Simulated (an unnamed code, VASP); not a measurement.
## C in VASP and in the unnamed code

POSCAR

```
C
1.0
    1.5254665541      0.8807285256      2.8287948316
   -1.5254665541      0.8807285256      2.8287948316
    0.0000000000     -1.7614570513      2.8287948316
C
2
Direct
    0.2275400000      0.2275400000      0.2275400000
    0.7724600000      0.7724600000      0.7724600000
```

INCAR.step1

```
PREC     = Accurate       # precision mode
ENCUT    = 600            # plane-wave cutoff, eV
ISMEAR   = 0              # smearing method
SIGMA    = 0.1            # smearing width, eV
LREAL    = F              # projectors in reciprocal space
LASPH    = T              # aspherical terms in the spheres
NELM     = 100            # most SCF steps
GGA      = PE             # functional
ALGO     = Normal         # electronic algorithm
EDIFF    = 1E-4           # SCF threshold, eV
LWAVE    = T              # write WAVECAR
LCHARG   = F              # write CHGCAR
```

File INCAR.step2:

```
PREC     = Accurate       # precision mode
ENCUT    = 600            # plane-wave cutoff, eV
EDIFF    = 1E-6           # SCF threshold, eV
ISMEAR   = 0              # smearing method
SIGMA    = 0.1            # smearing width, eV
LREAL    = F              # projectors in reciprocal space
LASPH    = T              # aspherical terms in the spheres
NELM     = 100            # most SCF steps
ALGO     = Normal         # electronic algorithm
ISIF     = 3              # what is computed and relaxed
LWAVE    = F              # write WAVECAR
LCHARG   = F              # write CHGCAR
METAGGA  = R2SCAN         # meta-GGA
LMIXTAU  = T            
IBRION   = 2              # ionic algorithm
NSW      = 90             # ionic steps
EDIFFG   = -0.04          # ionic threshold
ISTART   = 1
```

File KPOINTS:

```
regular mesh
0
Gamma
  6 6 6
```

Input for the unnamed code:

```yaml
crystal:
  lattice:
    - [1.5254665541, 0.8807285256, 2.8287948316]
    - [-1.5254665541, 0.8807285256, 2.8287948316]
    - [0.0, -1.7614570513, 2.8287948316]
  atoms:
    - { symbol: C, position: [0.22754, 0.22754, 0.22754] }
    - { symbol: C, position: [0.77246, 0.77246, 0.77246] }
basis:
  ecutwfc: 500
kpoints:
  mp_grid: { grid: [6, 6, 6] }
hamiltonian:
  xc: r2scan
scf:
  occupations: { method: gaussian, width: 0.1 }
  lower_state_search: "off"
output:
  forces: true
  stress: true
  eigenvalues: true
relax:
  adjacent_minimum: "off"
  f_tol: 0.04
  max_steps: 70
  cell: { stress_tol: 0.4 }
```

Alike in both runs: task relaxation of cell and atoms; functional r2SCAN; k mesh 6 × 6 × 6; occupations gaussian, width 0.1 eV; no spin polarisation.

|  | VASP | unnamed code |
| --- | --- | --- |
| version | VASP 6.6.1 | unnamed code |
| potentials or method | VASP PAW PBE potentials, release 64 (C), cutoff 600 eV | scalar-relativistic, plane waves, PAW |
| valence electrons in the cell | 8 | 8 |

```tsv
	VASP	unnamed code	unnamed code less VASP
gap on the k mesh at the Fermi level, each at its own relaxed structure (eV)	4.35	0.71	-3.645
relaxed volume (Å³/atom)	5.65	8.75	+3.096
relaxed cell length with the largest relative difference (Å)	2.518	3.635	+1.1161
```

VASP's potentials were made for PBE, not for r2SCAN. One of these differences is far larger than is usual between the two programs; its cause wasn't traced.

Noted on VASP's run: the volume moved by over 15 %.
